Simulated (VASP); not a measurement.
Crystal: Ni.

```
Ni
1.0
     0.00000    1.85891    1.85891
     1.85891    0.00000    1.85891
     1.85891    1.85891    0.00000
Ni
1
Direct
  0.00000 0.00000 0.00000
```

Base run:

| Quantity | Value |
| --- | --- |
| Program | VASP 6.6.1 |
| Functional | PBE |
| Potentials or basis | VASP PAW PBE potentials, release 64 (Ni) |
| Cutoff | 520 eV |
| k mesh | 24 × 24 × 24 |
| Occupations | gaussian, width 0.15 eV |
| Spin | collinear spin, ferromagnetic start |
| Starting moments | [0.75] μB |
| Fixed moment | 0.75 μB |

Its results: pressure -21.0 GPa; site moments Ni +0.77 μB.

Problem. The run is repeated on the same cell with these changes: fixed moment from 0.75 μB to 0.25 μB; moments at the start from [0.75] to [0.25]. What comes out?

Solution. Pressure -22.1 GPa; site moments Ni +0.27 μB.

Caveats: the cell stands under tension; the total moment is fixed, so each spin has its own Fermi level and the state may be an excited one.

Cost: of two timed runs behind this (PBE single point), the shorter needed 55 s of wall time and the longer 58 s, on one MPI rank of Intel Xeon 6975P-C (Granite Rapids). Launch command: `mpirun -np 1 vasp_std > vasp.out`. The hosts were shared, so the times are rough.
